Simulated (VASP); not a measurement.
Here is a VASP 6.6.1 calculation.

File POSCAR:

```
LuAlN2
1.0
    3.1709141828      0.0000000000      0.0000000000
    0.0000000000      3.1709141828      0.0000000000
    0.0000000000      0.0000000000      4.4782944387
Al N Lu
1 2 1
Direct
    0.0000000000      0.0000000000      0.0000000000
    0.0000000000      0.0000000000      0.5000000000
    0.5000000000      0.5000000000      0.0000000000
    0.5000000000      0.5000000000      0.5000000000
```

Contents of INCAR.step1:

```
PREC     = Accurate       # precision mode
ENCUT    = 500            # plane-wave cutoff, eV
EDIFF    = 1E-8           # SCF threshold, eV
ISMEAR   = 0              # smearing method
SIGMA    = 0.01           # smearing width, eV
LREAL    = False          # projectors in reciprocal space
LASPH    = True           # aspherical terms in the spheres
NELM     = 80             # most SCF steps
ALGO     = Normal         # electronic algorithm
LWAVE    = True           # write WAVECAR
LCHARG   = False          # write CHGCAR
GGA      = CA             # functional
```

File INCAR.step2:

```
PREC     = Accurate       # precision mode
ENCUT    = 500            # plane-wave cutoff, eV
EDIFF    = 1E-8           # SCF threshold, eV
ISMEAR   = 0              # smearing method
SIGMA    = 0.01           # smearing width, eV
LREAL    = False          # projectors in reciprocal space
LASPH    = True           # aspherical terms in the spheres
NELM     = 1              # most SCF steps
ALGO     = Exact          # electronic algorithm
LWAVE    = True           # write WAVECAR
LCHARG   = False          # write CHGCAR
GGA      = CA             # functional
NBANDS   = 49             # bands
LOPTICS  = True           # frequency-dependent dielectric function
ISTART   = 1
```

File INCAR.step3:

```
PREC     = Accurate       # precision mode
ENCUT    = 500            # plane-wave cutoff, eV
EDIFF    = 1E-8           # SCF threshold, eV
ISMEAR   = 0              # smearing method
SIGMA    = 0.01           # smearing width, eV
LREAL    = False          # projectors in reciprocal space
LASPH    = True           # aspherical terms in the spheres
ALGO     = EVGW0          # electronic algorithm
LWAVE    = False          # write WAVECAR
LCHARG   = False          # write CHGCAR
GGA      = CA             # functional
NELMGW   = 1            
NBANDS   = 49             # bands
ENCUTGW  = 60             # cutoff of the response function
NOMEGA   = 48             # frequency points
PRECFOCK = Fast         
ISTART   = 1            
NBANDSGW = 27
```

File KPOINTS:

```
regular mesh
0
Gamma
  2 2 2
```

Potentials or basis: VASP PAW PBE potentials, release 64 (Al_GW, N_GW, Lu).

Command:

```bash
$ cat potpaw_PBE.64/Al_GW/POTCAR potpaw_PBE.64/N_GW/POTCAR potpaw_PBE.64/Lu/POTCAR > POTCAR
$ cp INCAR.step1 INCAR
$ mpirun -np 1 vasp_std > vasp.out
$ cp INCAR.step2 INCAR
$ mpirun -np 1 vasp_std > vasp.out
$ cp INCAR.step3 INCAR
$ mpirun -np 1 vasp_std > vasp.out
```

Predict the quasiparticle gap.

1.41 eV.

What does it give for the least direct quasiparticle gap?

1.44 eV.

Estimate the band gap on the k mesh, mean-field level.

0.02 eV, direct.

Caveat: the k points lie up to 0.99 Å⁻¹ apart; bands, screening cutoff and mesh are small and nothing is extrapolated, so the quasiparticle values aren't converged; spin-orbit coupling is left out, which moves the levels of the heavy elements. A k mesh can miss the band edges.

Timing: the VASP run behind this (4 atoms in its input) took 78 s (wall time) on one MPI rank of Intel Xeon Platinum 8259CL (Skylake/Cascade Lake). The host was shared with other jobs.
